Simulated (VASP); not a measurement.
# PrGa2Sb3 (P-4m2) in VASP: further runs, part 2 of 3

VASP 6.6.1. Earlier steps stand in the parts before.

## (3) Single point, PBE

This run uses another cell than the first one, of 26.39 Å³/atom.

File INCAR:

```
SYSTEM = PrGa2Sb3
PREC = Accurate ; ENCUT = 500
EDIFF = 1E-6 ; ISMEAR = 0
SIGMA = 0.1 ; LREAL = .False.
LASPH = .True. ; NELM = 200
ALGO = Normal ; ISIF = 2
LWAVE = .False. ; LCHARG = .True.
GGA = PE ; LELF = .True.
LVHAR = .True. ; NBANDS = 35
GGA_COMPAT = .False. ; LMAXMIX = 6
```

File KPOINTS:

```
Automatic mesh
0
Gamma
  4 4 2
  0 0 0
```

File POSCAR:

```
PrGa2Sb3
1.0
    4.5392377969      0.0000000000      0.0000000000
    0.0000000000      4.5392377969      0.0000000000
    0.0000000000      0.0000000000      7.6845519633
Pr Ga Sb
1 2 3
Direct
    0.0000000000      0.0000000000      0.0000000000
    0.0000000000      0.5000000000      0.6847565005
    0.5000000000      0.0000000000      0.3152434995
    0.5000000000      0.5000000000      0.0000000000
    0.0000000000      0.5000000000      0.3241296549
    0.5000000000      0.0000000000      0.6758703451
```

Potentials or basis: VASP PAW PBE potentials, release 64 (Pr_3, Ga_d, Sb), 4f in core.

Run with:

```console
cat potpaw_PBE.64/Pr_3/POTCAR potpaw_PBE.64/Ga_d/POTCAR potpaw_PBE.64/Sb/POTCAR > POTCAR
mpirun -np 1 vasp_std > vasp.out
```

Wall time 82 s (1 thread of Intel Xeon Platinum 8259CL at 2.50GHz (Skylake/Cascade Lake), shared host); peak memory 0.28 GiB.

The run converged. Its results:

```
Free energy            : -24.9121 eV
Pressure               : 0.0 GPa
Largest force          : 0.008 eV/Å
Band gap on the k mesh : zero (bands 26 and 27 overlap by 2.57 eV)
```

Forces in eV/Å, atoms in the order of the input:
```
Pr   0.000  0.000  0.000
Ga   0.000  0.000 -0.008
Ga   0.000  0.000  0.008
Sb   0.000  0.000  0.000
Sb   0.000  0.000 -0.007
Sb   0.000  0.000  0.007
```

Stress tensor (GPa, compression positive):
```
-0.02  0.00  0.00
 0.00 -0.02  0.00
 0.00  0.00  0.12
```

Levels at points of the mesh, in eV from the Fermi level:
```csv
k point,band 23,band 24,band 25,band 26,band 27,band 28,band 29,band 30
"(0.00, 0.00, 0.00)",-2.06,-1.72,-1.72,-0.71,-0.13,-0.13,1.36,2.25
"(0.50, 0.00, 0.00)",-0.98,-0.97,-0.63,0.00,0.02,0.36,0.93,1.33
"(0.50, 0.50, 0.00)",-3.27,-3.27,-2.33,1.40,1.40,1.93,1.93,2.13
"(0.00, 0.00, 0.50)",-2.08,-2.08,0.16,0.51,0.81,0.81,1.37,1.50
"(0.50, 0.00, 0.50)",-1.59,-1.28,-0.50,-0.31,0.22,0.91,1.02,1.35
"(0.50, 0.50, 0.50)",-2.34,-2.34,-1.62,-1.16,-1.16,0.06,2.52,2.76
```

Caveat: the k points lie up to 0.41 Å⁻¹ apart, too coarse for converged energies and pressures of a metal; spin-orbit coupling is left out, which moves the levels of the heavy elements; the 4f electrons are frozen in the core, so they carry no moment and show no levels. Spin polarisation is off, so any magnetic state and its effect on volume and gap are missing.

## (4) Relaxation of cell and atoms, PBE

File INCAR:

```
  PREC = Accurate
  ENCUT = 500
  EDIFF = 1E-7
  ISMEAR = 0
  SIGMA = 0.1
  LREAL = F
  LASPH = T
  NELM = 200
  ALGO = Normal
  ISIF = 3
  LWAVE = F
  LCHARG = F
  GGA = PE
  IBRION = 2
  NSW = 90
  EDIFFG = -0.04
  GGA_COMPAT = F
  NELMIN = 4
  LMAXMIX = 6
```

File KPOINTS:

```
Automatic mesh
0
Gamma
  4 4 2
```

File POSCAR:

```
PrGa2Sb3
1.0
    4.1261000300      0.0000000000      0.0000000000
    0.0000000000      4.1261000300      0.0000000000
    0.0000000000      0.0000000000      9.1069699300
Pr Ga Sb
1 2 3
Direct
    0.0000000000      0.0000000000      0.0000000000
    0.0000000000      0.5000000000      0.7365000200
    0.5000000000      0.0000000000      0.2634999800
    0.5000000000      0.5000000000      0.0000000000
    0.0000000000      0.5000000000      0.3835000100
    0.5000000000      0.0000000000      0.6164999900
```

Run with:

```console
cat potpaw_PBE.64/Pr_3/POTCAR potpaw_PBE.64/Ga_d/POTCAR potpaw_PBE.64/Sb/POTCAR > POTCAR
mpirun -np 1 vasp_std > vasp.out
```

It took 15 min on 1 thread of Intel Xeon Platinum 8259CL at 2.50GHz (Skylake/Cascade Lake), shared host; peak memory 0.29 GiB.

The run converged. Its results:

```yaml
Free_energy: -24.9082 eV
Relaxed_volume: 26.46 Å³/atom
Relaxed_cell: a = 4.536 Å, b = 4.536 Å, c = 7.716 Å, α = 90.00°, β = 90.00°, γ = 90.00°
Space_group_after_relaxing_to_0.1_Å: P-4m2 (No. 115)
Energy_gained_by_relaxing: 251.0 meV/atom
Ionic_steps: 18
Pressure_after_relaxing: -0.2 GPa
Largest_force_after_relaxing: 0.030 eV/Å
Band_gap_on_the_k_mesh: zero (bands 26 and 27 overlap by 2.54 eV)
```

Forces in eV/Å, atoms in the order of the input:
```
Pr   0.000  0.000  0.000
Ga   0.000  0.000  0.006
Ga   0.000  0.000 -0.006
Sb   0.000  0.000  0.000
Sb   0.000  0.000 -0.030
Sb   0.000  0.000  0.030
```

Step by step:
| step | energy change (eV) | largest force (eV/Å) | pressure (GPa) | volume (Å³) |
| --- | --- | --- | --- | --- |
| 1 | 0.0000 | 0.9355 | 3.58 | 155.04 |
| 2 | -0.4676 | 0.8823 | -2.05 | 168.09 |
| 3 | -0.4809 | 0.8486 | -2.79 | 170.41 |
| 4 | -0.8036 | 0.6646 | -1.91 | 164.03 |
| 5 | -1.0156 | 1.1170 | 1.23 | 154.85 |
| 6 | -1.1662 | 1.2360 | 0.77 | 156.30 |
| 7 | -1.2448 | 1.1256 | 0.88 | 157.91 |
| 8 | -1.3805 | 0.4106 | -0.25 | 160.70 |
| 9 | -1.4040 | 0.1845 | -0.77 | 162.53 |
| 10 | -1.4384 | 0.2133 | -0.34 | 160.45 |
| 11 | -1.4754 | 0.2260 | 0.94 | 155.57 |
| 12 | -1.4912 | 0.1880 | 0.09 | 157.47 |
| 13 | -1.4917 | 0.1810 | -0.09 | 157.89 |
| 14 | -1.4954 | 0.1348 | -0.05 | 157.84 |
| 15 | -1.5010 | 0.1397 | 0.07 | 157.69 |
| 16 | -1.5012 | 0.1519 | 0.10 | 157.66 |
| 17 | -1.5046 | 0.0900 | -0.05 | 158.21 |
| 18 | -1.5057 | 0.0304 | -0.19 | 158.74 |

Final structure:
```
Pr Ga Sb
1.0
     4.53560    0.00000    0.00000
     0.00000    4.53560    0.00000
     0.00000    0.00000    7.71635
Pr Ga Sb
1 2 3
Direct
  0.00000 0.00000 0.00000
  0.00000 0.50000 0.68396
  0.50000 0.00000 0.31604
  0.50000 0.50000 0.00000
  0.00000 0.50000 0.32420
  0.50000 0.00000 0.67580
```

Levels at points of the mesh, in eV from the Fermi level:
```
           k point  band 22  band 23  band 24  band 25  band 26  band 27  band 28  band 29  band 30  band 31
(0.00, 0.00, 0.00)    -2.07    -2.05    -1.70    -1.70    -0.72    -0.12    -0.12     1.39     2.28     2.69
(0.50, 0.00, 0.00)    -1.08    -0.97    -0.96    -0.65     0.02     0.02     0.39     0.93     1.33     1.71
(0.50, 0.50, 0.00)    -3.43    -3.25    -3.25    -2.34     1.37     1.37     1.90     1.90     2.09     2.46
(0.00, 0.00, 0.50)    -2.64    -2.04    -2.04     0.17     0.49     0.80     0.80     1.39     1.49     1.72
(0.50, 0.00, 0.50)    -2.94    -1.59    -1.25    -0.48    -0.28     0.25     0.93     1.04     1.37     2.36
(0.50, 0.50, 0.50)    -3.26    -2.33    -2.33    -1.64    -1.17    -1.17     0.05     2.54     2.79     3.57
```

Caveat: the k points lie up to 0.41 Å⁻¹ apart in the final cell, too coarse for converged energies and pressures of a metal; a cell axis changed by over 15 % at a fixed basis, so the end point is rough; spin-orbit coupling is left out, which moves the levels of the heavy elements; the 4f electrons are frozen in the core, so they carry no moment and show no levels. Spin polarisation is off, so any magnetic state and its effect on volume and gap are missing.

## (5) Single point, PBE

This run uses another cell than the first one, of 26.46 Å³/atom.

File INCAR:

```
ALGO = Normal ; EDIFF = 1E-6
ENCUT = 500 ; GGA = PE
GGA_COMPAT = False ; ISIF = 2
ISMEAR = 0 ; LASPH = True
LCHARG = False ; LMAXMIX = 6
LREAL = False ; LWAVE = False
NBANDS = 35 ; NELM = 200
PREC = Accurate ; SIGMA = 0.1
```

File KPOINTS:

```
k-points
0
Gamma
  8 8 6
```

File POSCAR:

```
PrGa2Sb3
1.0
    4.5147165843      0.0000000000      0.0000000000
    0.0000000000      4.5147165843      0.0000000000
    0.0000000000      0.0000000000      7.7899046186
Pr Ga Sb
1 2 3
Direct
    0.0000000000      0.0000000000      0.0000000000
    0.0000000000      0.5000000000      0.6835215093
    0.5000000000      0.0000000000      0.3164784907
    0.5000000000      0.5000000000      0.0000000000
    0.0000000000      0.5000000000      0.3225491926
    0.5000000000      0.0000000000      0.6774508074
```

Potentials or basis: VASP PAW PBE potentials, release 64 (Pr_3, Ga_d, Sb), 4f in core.

Run with:

```console
cat potpaw_PBE.64/Pr_3/POTCAR potpaw_PBE.64/Ga_d/POTCAR potpaw_PBE.64/Sb/POTCAR > POTCAR
mpirun -np 1 vasp_std > vasp.out
```

OUTCAR:

```text
EDIFF = 1E-6
   ENCUT = 500
   GGA = PE
   ISIF = 2
   ISMEAR = 0
   LASPH = True
   LREAL = False
   NELM = 200
   PREC = Accurate

 ion  position               nearest neighbor table
   1  0.000  0.000  0.000-   4 3.19   4 3.19   4 3.19   4 3.19   3 3.34   3 3.34   2 3.34   2 3.34
                             5 3.38   6 3.38   6 3.38   5 3.38
   2  0.000  0.500  0.684-   5 2.81   6 3.19   6 3.19   6 3.19   6 3.19   1 3.34   4 3.34   4 3.34
                             1 3.34
   3  0.500  0.000  0.316-   6 2.81   5 3.19   5 3.19   5 3.19   5 3.19   1 3.34   1 3.34   4 3.34
                             4 3.34
   4  0.500  0.500  0.000-   1 3.19   1 3.19   1 3.19   1 3.19   3 3.34   3 3.34   2 3.34   2 3.34
                             5 3.38   6 3.38   5 3.38   6 3.38
   5  0.000  0.500  0.323-   2 2.81   3 3.19   3 3.19   3 3.19   3 3.19   1 3.38   4 3.38   4 3.38
                             1 3.38
   6  0.500  0.000  0.677-   3 2.81   2 3.19   2 3.19   2 3.19   2 3.19   4 3.38   1 3.38   4 3.38
                             1 3.38

  LATTYP: Found a simple tetragonal cell.
 ALAT       =     4.5147165843
 C/A-ratio  =     1.7254470958

  Lattice vectors:

 A1 = (   4.5147165843,   0.0000000000,   0.0000000000)
 A2 = (   0.0000000000,   4.5147165843,   0.0000000000)
 A3 = (   0.0000000000,   0.0000000000,   7.7899046186)

Analysis of symmetry for initial positions (statically):
=====================================================================
 Subroutine PRICEL returns:
 Original cell was already a primitive cell.

 Routine SETGRP: Setting up the symmetry group for a
 simple tetragonal supercell.

 Subroutine GETGRP returns: Found  8 space group operations
 (whereof  8 operations were pure point group operations)
 out of a pool of 16 trial point group operations.

The static configuration has the point symmetry D_2d.

Analysis of symmetry for dynamics (positions and initial velocities):
[... 139 lines left out ...]
     AMIX_MAG =   1.60;   BMIX_MAG =  1.00
  volume/ion in A,a.u.               =      26.46       178.58
  Fermi-wavevector in a.u.,A,eV,Ry     =   1.128439  2.132441 17.325325  1.273375
  Thomas-Fermi vector in A             =   2.265129
   LORBIT       =      0    0 simple, 1 ext, 2 COOP (PROOUT), +10 PAW based schemes
   GGA     = PE    functional components
   LHFCALC =     F    Hartree Fock is set to
   AEXX    =    0.0000 exact exchange contribution
   IVDW    =     0    specifies the selected vdW correction
   LEPSILON=     F    determine dielectric tensor
   LRPA    =     F    only Hartree local field effects (RPA)
 non-spin polarized calculation
 Gauss-broadening in eV      SIGMA  =   0.10
  energy-cutoff  :      500.00
  volume of cell :      158.78
 maximum number of plane-waves:      4064
 NGX is ok and might be reduce to    36

 number of electron      51.9999999 magnetization

 Free energy of the ion-electron system (eV)
  ---------------------------------------------------
  ext. energy  EPLUGINS =         0.00000000
  ---------------------------------------------------
  free energy    TOTEN  =       -24.78464698 eV

  energy without entropy =      -24.76724899  energy(sigma->0) =      -24.77594799

 E-fermi :   6.1448     XC(G=0): -10.0751

 val. band max:        6.1433923713   @ k =   0.5000   0.0000   0.1667
 cond. band min:       6.1457121951   @ k =   0.0000   0.0000   0.0000
 fundamental gap:      0.0023198239
 Fermi energy:         6.1448327585

 k-point     1 :       0.0000    0.0000    0.0000
  band No.  band energies     occupation
      1     -30.2711      2.00000
      2     -12.3364      2.00000
      3     -12.3024      2.00000
      4     -12.3024      2.00000
      5      -8.6428      2.00000
      6      -8.6250      2.00000
[... 901 lines left out ...]
     34       9.9118      0.00000
     35      10.3735      0.00000

 [... further k-points ...]

------------------------ aborting loop because EDIFF is reached ----------------------------------------

  FORCE on cell =-STRESS in cart. coord.  units (eV):
  Direction    XX          YY          ZZ          XY          YZ          ZX
  --------------------------------------------------------------------------------------
  -------------------------------------------------------------------------------------
  Total        0.0331867      0.0331867     -0.0086242      0.0000000      0.0000000      0.0000000
  in kB        0.3348742      0.3348742     -0.0870230      0.0000000      0.0000000      0.0000000
  external PRESSURE =       0.1942418 kB  Pullay stress =       0.0000000 kB

 VOLUME and BASIS-vectors are now :
 -----------------------------------------------------------------------------
  energy-cutoff  :      500.00
  volume of cell :      158.78
      direct lattice vectors                 reciprocal lattice vectors
     4.514716584  0.000000000  0.000000000     0.221497846  0.000000000  0.000000000
     0.000000000  4.514716584  0.000000000     0.000000000  0.221497846  0.000000000
     0.000000000  0.000000000  7.789904619     0.000000000  0.000000000  0.128371277

 POSITION                                       TOTAL-FORCE (eV/Angst)
 -----------------------------------------------------------------------------------
      0.00000      0.00000      0.00000        -0.000000     -0.000000      0.000000
      0.00000      2.25736      5.32457        -0.000000      0.000000     -0.002999
      2.25736      0.00000      2.46534        -0.000000      0.000000      0.002999
      2.25736      2.25736      0.00000        -0.000000      0.000000      0.000000
      0.00000      2.25736      2.51263         0.000000      0.000000     -0.001724
      2.25736      0.00000      5.27728        -0.000000      0.000000      0.001724
 -----------------------------------------------------------------------------------
    total drift:                                0.000000      0.000000      0.000000

  FREE ENERGIE OF THE ION-ELECTRON SYSTEM (eV)
  ---------------------------------------------------
  free  energy   TOTEN  =       -24.7846469828 eV

  energy  without entropy=      -24.7672489901  energy(sigma->0) =      -24.77594799
```

OSZICAR:

```text
N       E                     dE             d eps       ncg     rms          rms(c)
DAV:   1     0.424696977153E+03    0.42470E+03   -0.21881E+04  4290   0.172E+03
DAV:   2     0.262554956311E+02   -0.39844E+03   -0.38536E+03  4659   0.446E+02
DAV:   3    -0.223338343639E+02   -0.48589E+02   -0.47472E+02  5124   0.133E+02
DAV:   4    -0.251573629634E+02   -0.28235E+01   -0.27814E+01  6592   0.286E+01
DAV:   5    -0.252618375055E+02   -0.10447E+00   -0.10412E+00  6062   0.455E+00    0.649E+00
DAV:   6    -0.248110000717E+02    0.45084E+00   -0.13408E+00  5308   0.602E+00    0.360E+00
DAV:   7    -0.247937243488E+02    0.17276E-01   -0.21556E-01  5312   0.197E+00    0.166E+00
DAV:   8    -0.247848272188E+02    0.88971E-02   -0.38197E-02  5611   0.106E+00    0.195E-01
DAV:   9    -0.247845189460E+02    0.30827E-03   -0.48779E-03  6307   0.312E-01    0.847E-02
DAV:  10    -0.247845991115E+02   -0.80165E-04   -0.58506E-04  5600   0.939E-02    0.503E-02
DAV:  11    -0.247846403445E+02   -0.41233E-04   -0.12473E-04  6072   0.570E-02    0.159E-02
DAV:  12    -0.247846469497E+02   -0.66052E-05   -0.16506E-05  5274   0.254E-02    0.404E-03
DAV:  13    -0.247846469828E+02   -0.33060E-07   -0.20174E-06  4265   0.737E-03
   1 F= -.24784647E+02 E0= -.24775948E+02  d E =-.173980E-01
```

Run time: 3.8 min. Hardware: 1 thread of Intel Xeon Platinum 8259CL at 2.50GHz (Skylake/Cascade Lake), shared host; peak memory 0.46 GiB.

Results:

```yaml
Free_energy: -24.7846 eV
Pressure: 0.0 GPa
Band_gap_on_the_k_mesh: zero (bands 26 and 27 overlap by 2.46 eV)
```

Forces in eV/Å, atoms in the order of the input:
```
Pr   0.000  0.000  0.000
Ga   0.000  0.000 -0.003
Ga   0.000  0.000  0.003
Sb   0.000  0.000  0.000
Sb   0.000  0.000 -0.002
Sb   0.000  0.000  0.002
```

Levels at points of the mesh, in eV from the Fermi level:
| k point | band 24 | band 25 | band 26 | band 27 | band 28 | band 29 |
| --- | --- | --- | --- | --- | --- | --- |
| (0.00, 0.00, 0.00) | -1.60 | -1.60 | -0.71 | 0.00 | 0.00 | 1.53 |
| (0.50, 0.00, 0.00) | -0.82 | -0.64 | 0.14 | 0.20 | 0.56 | 1.05 |
| (0.50, 0.50, 0.00) | -3.11 | -2.31 | 1.36 | 1.36 | 1.95 | 1.95 |
| (0.00, 0.00, 0.50) | -1.92 | 0.26 | 0.54 | 0.87 | 0.87 | 1.53 |
| (0.50, 0.00, 0.50) | -1.09 | -0.33 | -0.10 | 0.43 | 1.07 | 1.15 |
| (0.50, 0.50, 0.50) | -2.23 | -1.65 | -1.11 | -1.11 | 0.10 | 2.71 |

Caveat: spin-orbit coupling is left out, which moves the levels of the heavy elements; the 4f electrons are frozen in the core, so they carry no moment and show no levels. Spin polarisation is off, so any magnetic state and its effect on volume and gap are missing.

(Part 2 of 3 ends here.)

The gap in the log of VASP goes by the Fermi energy; the results here count the filled bands.